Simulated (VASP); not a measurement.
# HoS4 (Pm-3m) in VASP: a series of runs

Runs on HoS4. Level: PBE. Tasks: single point, relaxation of cell and atoms.

Program: VASP 6.6.1. These are calculated values, not measurements. Logs are shortened: lines on timing, memory, paths and dates and some standing lists are left out, and cuts for length are marked.

**1. The cell of the first run**

It takes space group Pm-3m (No. 221, cubic). Conventional cell: a = 5.080 Å, b = 5.080 Å, c = 5.080 Å, α = 90.00°, β = 90.00°, γ = 90.00°. Within 3.4 Å of Ho (site symmetry m-3m) lie 6 S at 2.54 Å. S (site symmetry m-3m) has 12 S at 3.59 Å and 8 Ho at 4.40 Å within 4.7 Å. S (site symmetry 4/mmm) has 2 Ho at 2.54 Å within 3.4 Å.

The cell was generated, and may not be a known phase.

**2. Single point, PBE**

The input, INCAR:

```
  PREC = Accurate
  ENCUT = 500
  EDIFF = 1E-6
  ISMEAR = 0
  SIGMA = 0.1
  LREAL = False
  LASPH = True
  NELM = 200
  ALGO = Normal
  ISIF = 2
  LWAVE = False
  LCHARG = True
  GGA = PE
  LELF = True
  LVHAR = True
  NBANDS = 24
  GGA_COMPAT = False
  LMAXMIX = 6
```

The input, KPOINTS:

```
Automatic mesh
0
Gamma
  4 4 4
```

The input, POSCAR:

```
HoS4
1.0
    5.0804690700      0.0000000000      0.0000000000
    0.0000000000      5.0804690700      0.0000000000
    0.0000000000      0.0000000000      5.0804690700
Ho S
1 4
Direct
    0.0000000000      0.0000000000      0.0000000000
    0.5000000000      0.5000000000      0.5000000000
    0.5000000000      0.0000000000      0.0000000000
    0.0000000000      0.5000000000      0.0000000000
    0.0000000000      0.0000000000      0.5000000000
```

Potentials or basis: VASP PAW PBE potentials, release 64 (Ho_3, S), 4f in core.

Command:

```bash
> cat potpaw_PBE.64/Ho_3/POTCAR potpaw_PBE.64/S/POTCAR > POTCAR
> mpirun -np 1 vasp_std > vasp.out
```

OUTCAR:

```text
PREC = Accurate
   ENCUT = 500
   EDIFF = 1E-6
   ISMEAR = 0
   LREAL = False
   LASPH = True
   NELM = 200
   ISIF = 2
   GGA = PE

 ion  position               nearest neighbor table
   1  0.000  0.000  0.000-   3 2.54   4 2.54   5 2.54   5 2.54   4 2.54   3 2.54
   2  0.500  0.500  0.500-
   3  0.500  0.000  0.000-   1 2.54   1 2.54
   4  0.000  0.500  0.000-   1 2.54   1 2.54
   5  0.000  0.000  0.500-   1 2.54   1 2.54

  LATTYP: Found a simple cubic cell.
 ALAT       =     5.0804690700

  Lattice vectors:

 A1 = (   5.0804690700,   0.0000000000,   0.0000000000)
 A2 = (   0.0000000000,   5.0804690700,   0.0000000000)
 A3 = (   0.0000000000,   0.0000000000,   5.0804690700)

Analysis of symmetry for initial positions (statically):
=====================================================================
 Subroutine PRICEL returns:
 Original cell was already a primitive cell.

 Routine SETGRP: Setting up the symmetry group for a
 simple cubic supercell.

 Subroutine GETGRP returns: Found 48 space group operations
 (whereof 48 operations were pure point group operations)
 out of a pool of 48 trial point group operations.

The static configuration has the point symmetry O_h .

Analysis of symmetry for dynamics (positions and initial velocities):
=====================================================================
 Subroutine PRICEL returns:
 Original cell was already a primitive cell.

 Routine SETGRP: Setting up the symmetry group for a
 simple cubic supercell.

 Subroutine GETGRP returns: Found 48 space group operations
 (whereof 48 operations were pure point group operations)
 out of a pool of 48 trial point group operations.

The dynamic configuration has the point symmetry O_h .

 Subroutine INISYM returns: Found 48 space group operations
 (whereof 48 operations are pure point group operations),
 and found     1 'primitive' translations

----------------------------------------------------------------------------------------

                                     Primitive cell

  volume of cell :     131.1328

[... 68 lines left out ...]
   NGXF,Y,Z  is equivalent  to a cutoff of  26.18, 26.18, 26.18 a.u.
 SYSTEM =  unknown system
   PREC   = accura    normal or accurate (medium, high low for compatibility)
   ISTART =      0    job   : 0-new  1-cont  2-samecut
   ICHARG =      2    charge: 1-file 2-atom 10-const
   ISPIN  =      1    spin polarized calculation?
   LNONCOLLINEAR =      F non collinear calculations
   LSORBIT =      F    spin-orbit coupling
   LASPH  =      T    aspherical Exc in radial PAW
   ENCUT  =  500.0 eV  36.75 Ry    6.06 a.u.   9.26  9.26  9.26*2*pi/ulx,y,z
   NELM   =    200;   NELMIN=  2; NELMDL= -5     # of ELM steps
   EDIFF  = 0.1E-05   stopping-criterion for ELM
   LREAL  =      F    real-space projection
[... 7 lines left out ...]
   TEBEG  =    0.0;   TEEND  =   0.0 temperature during run
   PSTRESS=    0.0 pullay stress
   NELECT =      33.0000    total number of electrons
   NUPDOWN=      -1.0000    fix difference up-down
   EMIN   =  10.00;   EMAX   =-10.00  energy-range for DOS
   EFERMI =   0.00;   METHOD = LEGACY
   ISMEAR =     0;   SIGMA  =   0.10  broadening in eV -4-tet -1-fermi 0-gaus
   EFERMI_NEDOS =   21; number of points for ismear=-14 and -15
   IALGO  =     38    algorithm
   IMIX   =      4    mixing-type and parameters
     AMIX     =   0.40;   BMIX     =  1.00
     AMIX_MAG =   1.60;   BMIX_MAG =  1.00
  volume/ion in A,a.u.               =      26.23       176.99
  Fermi-wavevector in a.u.,A,eV,Ry     =   1.033576  1.953175 14.534817  1.068279
  Thomas-Fermi vector in A             =   2.167829
   LORBIT       =      0    0 simple, 1 ext, 2 COOP (PROOUT), +10 PAW based schemes
   GGA     = PE    functional components
   LHFCALC =     F    Hartree Fock is set to
   AEXX    =    0.0000 exact exchange contribution
   IVDW    =     0    specifies the selected vdW correction
   LEPSILON=     F    determine dielectric tensor
   LRPA    =     F    only Hartree local field effects (RPA)
 non-spin polarized calculation
 Gauss-broadening in eV      SIGMA  =   0.10
  energy-cutoff  :      500.00
  volume of cell :      131.13
 maximum number of plane-waves:      3362
 NGX is ok and might be reduce to    40
   NGX = 19   NGY = 19   NGZ = 19

 number of electron      32.9999989 magnetization

 Free energy of the ion-electron system (eV)
  ---------------------------------------------------
  ext. energy  EPLUGINS =         0.00000000
  ---------------------------------------------------
  free energy    TOTEN  =       -19.56496505 eV

  energy without entropy =      -19.51591047  energy(sigma->0) =      -19.54043776

 E-fermi :   1.2458     XC(G=0):  -8.8846

 val. band max:        1.2388612272   @ k =   0.5000   0.0000   0.0000
 cond. band min:       1.2502828007   @ k =   0.2500   0.0000   0.0000
 fundamental gap:      0.0114215734
 Fermi energy:         1.2457843747

 k-point     1 :       0.0000    0.0000    0.0000
  band No.  band energies     occupation
      1     -20.7573      2.00000
      2     -20.7573      2.00000
      3     -20.7573      2.00000
      4     -10.9209      2.00000
      5      -9.8715      2.00000
      6      -9.8715      2.00000
[... 259 lines left out ...]
     23       8.6406      0.00000
     24       8.6406      0.00000

------------------------ aborting loop because EDIFF is reached ----------------------------------------

  FORCE on cell =-STRESS in cart. coord.  units (eV):
  Direction    XX          YY          ZZ          XY          YZ          ZX
  --------------------------------------------------------------------------------------
  -------------------------------------------------------------------------------------
  Total        2.8606241      2.8606241      2.8606241      0.0000000     -0.0000000      0.0000000
  in kB       34.9510269     34.9510269     34.9510269      0.0000000     -0.0000000      0.0000000
  external PRESSURE =      34.9510269 kB  Pullay stress =       0.0000000 kB

 VOLUME and BASIS-vectors are now :
 -----------------------------------------------------------------------------
  energy-cutoff  :      500.00
  volume of cell :      131.13
      direct lattice vectors                 reciprocal lattice vectors
     5.080469070  0.000000000  0.000000000     0.196832219  0.000000000  0.000000000
     0.000000000  5.080469070  0.000000000     0.000000000  0.196832219  0.000000000
     0.000000000  0.000000000  5.080469070     0.000000000  0.000000000  0.196832219

 POSITION                                       TOTAL-FORCE (eV/Angst)
 -----------------------------------------------------------------------------------
      0.00000      0.00000      0.00000         0.000000      0.000000      0.000000
      2.54023      2.54023      2.54023         0.000000      0.000000      0.000000
      2.54023      0.00000      0.00000         0.000000      0.000000      0.000000
      0.00000      2.54023      0.00000         0.000000      0.000000      0.000000
      0.00000      0.00000      2.54023         0.000000      0.000000      0.000000
 -----------------------------------------------------------------------------------
    total drift:                                0.000000      0.000000     -0.000000

  FREE ENERGIE OF THE ION-ELECTRON SYSTEM (eV)
  ---------------------------------------------------
  free  energy   TOTEN  =       -19.5649650479 eV

  energy  without entropy=      -19.5159104655  energy(sigma->0) =      -19.54043776
```

stdout:

```text
POSCAR found type information on POSCAR HoS
 POSCAR found :  2 types and       5 ions
 scaLAPACK will be used
 LDA part: xc-table for (Slater+PW92), standard interpolation
 POSCAR, INCAR and KPOINTS ok, starting setup
 FFT: planning ... GRIDC
 FFT: planning ... GRID_SOFT
 FFT: planning ... GRID
 WAVECAR not read
 entering main loop
```

Run time: 31 s. Hardware: 1 thread of AMD EPYC 9R45 (Zen 5), shared host; peak memory 0.21 GiB.

Results:

- Free energy: -19.5650 eV
- Pressure: 3.5 GPa
- Band gap on the k mesh: zero (an odd number of electrons rules out a gap without spin polarisation)

Caveat: the cell stands under pressure; spin-orbit coupling is left out, which moves the levels of the heavy elements; the 4f electrons are frozen in the core, so they carry no moment and show no levels; the run has no spin polarisation. With open d or f shells a metallic result of PBE can be an artefact of self-interaction; +U or a hybrid may open a gap.

**3. Single point, PBE**

This run uses another cell than the first one, of 27.98 Å³/atom.

The input, INCAR:

```
SYSTEM = HoS4
PREC = Accurate ; ENCUT = 500
EDIFF = 1E-6 ; ISMEAR = 0
SIGMA = 0.1 ; LREAL = .False.
LASPH = .True. ; NELM = 200
ALGO = Normal ; ISIF = 2
LWAVE = .False. ; LCHARG = .False.
GGA = PE ; NBANDS = 24
GGA_COMPAT = .False. ; LMAXMIX = 6
```

The input, KPOINTS:

```
Automatic mesh
0
Gamma
  4 4 4
  0 0 0
```

POSCAR, as its differences from that of step 2:

```diff
@@ -2,5 +2,5 @@
 1.0
-    5.0804690700      0.0000000000      0.0000000000
-    0.0000000000      5.0804690700      0.0000000000
-    0.0000000000      0.0000000000      5.0804690700
+    5.1913415895      0.0000000000      0.0000000000
+    0.0000000000      5.1913415895      0.0000000000
+    0.0000000000      0.0000000000      5.1913415895
 Ho S
```

Potentials or basis: VASP PAW PBE potentials, release 64 (Ho_3, S), 4f in core.

Command:

```bash
> cat potpaw_PBE.64/Ho_3/POTCAR potpaw_PBE.64/S/POTCAR > POTCAR
> mpirun -np 1 vasp_std > vasp.out
```

Run time: 29 s. Hardware: 1 thread of AMD EPYC 9R45 (Zen 5), shared host; peak memory 0.22 GiB.

The run converged. Its results:

| Quantity | Value |
| --- | --- |
| Free energy | -19.6638 eV |
| Pressure | 0.2 GPa |
| Band gap on the k mesh | zero (an odd number of electrons rules out a gap without spin polarisation) |

Levels at points of the mesh, in eV from the Fermi level:
```csv
k point,band 14,band 15,band 16,band 17,band 18,band 19
"(0.00, 0.00, 0.00)",-0.41,-0.41,-0.41,0.63,0.63,0.63
"(0.50, 0.00, 0.00)",-0.70,-0.66,-0.05,-0.05,0.00,0.00
"(0.50, 0.50, 0.00)",-1.24,-0.88,-0.69,0.39,0.39,0.44
"(0.50, 0.50, 0.50)",0.19,0.19,0.19,0.46,0.46,0.46
```

Caveat: spin-orbit coupling is left out, which moves the levels of the heavy elements; the 4f electrons are frozen in the core, so they carry no moment and show no levels; the run has no spin polarisation. Spin polarisation is off, so any magnetic state and its effect on volume and gap are missing.

**4. Relaxation of cell and atoms, PBE**

The input, INCAR:

```
SYSTEM = HoS4
PREC = Accurate
ENCUT = 500
EDIFF = 1E-7
ISMEAR = 0
SIGMA = 0.1
LREAL = .False.
LASPH = .True.
NELM = 200
ALGO = Normal
ISIF = 3
LWAVE = .False.
LCHARG = .False.
GGA = PE
IBRION = 2
NSW = 90
EDIFFG = -0.04
GGA_COMPAT = .False.
NELMIN = 4
LMAXMIX = 6
```

KPOINTS is that of step 3.

POSCAR, as its differences from that of step 3:

```diff
@@ -2,5 +2,5 @@
 1.0
-    5.1913415895      0.0000000000      0.0000000000
-    0.0000000000      5.1913415895      0.0000000000
-    0.0000000000      0.0000000000      5.1913415895
+    5.0804690700      0.0000000000      0.0000000000
+    0.0000000000      5.0804690700      0.0000000000
+    0.0000000000      0.0000000000      5.0804690700
 Ho S
```

Command:

```bash
> cat potpaw_PBE.64/Ho_3/POTCAR potpaw_PBE.64/S/POTCAR > POTCAR
> mpirun -np 1 vasp_std > vasp.out
```

It took 60 s on 1 thread of AMD EPYC 9R45 (Zen 5), shared host; peak memory 0.22 GiB.

Results (log left out):

- Free energy: -19.6621 eV
- Relaxed volume: 28.11 Å³/atom
- Relaxed cell: a = 5.199 Å, b = 5.199 Å, c = 5.199 Å, α = 90.00°, β = 90.00°, γ = 90.00°
- Space group after relaxing (to 0.1 Å): Pm-3m (No. 221)
- Energy gained by relaxing: 19.4 meV/atom
- Ionic steps: 3
- Pressure after relaxing: 0.0 GPa
- Band gap on the k mesh: zero (an odd number of electrons rules out a gap without spin polarisation)

Step by step:
| step | energy change (eV) | largest force (eV/Å) | pressure (GPa) | volume (Å³) |
| --- | --- | --- | --- | --- |
| 1 | 0.0000 | 0.0000 | 3.50 | 131.13 |
| 2 | -0.0942 | 0.0000 | -0.53 | 142.31 |
| 3 | -0.0971 | 0.0000 | 0.01 | 140.54 |

Final structure:
```
CELL_PARAMETERS angstrom
5.19912 0.00000 0.00000
0.00000 5.19912 0.00000
0.00000 0.00000 5.19912
ATOMIC_POSITIONS crystal
Ho 0.00000 0.00000 0.00000
S 0.50000 0.50000 0.50000
S 0.50000 0.00000 0.00000
S 0.00000 0.50000 0.00000
S 0.00000 0.00000 0.50000
```

Levels at points of the mesh, in eV from the Fermi level:
| k point | band 13 | band 14 | band 15 | band 16 | band 17 | band 18 | band 19 | band 20 |
| --- | --- | --- | --- | --- | --- | --- | --- | --- |
| (0.00, 0.00, 0.00) | -0.44 | -0.41 | -0.41 | -0.41 | 0.62 | 0.62 | 0.62 | 3.25 |
| (0.50, 0.00, 0.00) | -1.02 | -0.70 | -0.65 | -0.06 | -0.06 | 0.00 | 0.00 | 3.36 |
| (0.50, 0.50, 0.00) | -1.23 | -1.23 | -0.88 | -0.68 | 0.39 | 0.39 | 0.44 | 5.41 |
| (0.50, 0.50, 0.50) | -2.39 | 0.19 | 0.19 | 0.19 | 0.46 | 0.46 | 0.46 | 6.73 |

Caveat: spin-orbit coupling is left out, which moves the levels of the heavy elements; the 4f electrons are frozen in the core, so they carry no moment and show no levels; the run has no spin polarisation. Spin polarisation is off, so any magnetic state and its effect on volume and gap are missing.

(Part 1 of 2 ends here.)

The gap in the log of VASP goes by the Fermi energy; the results here count the filled bands.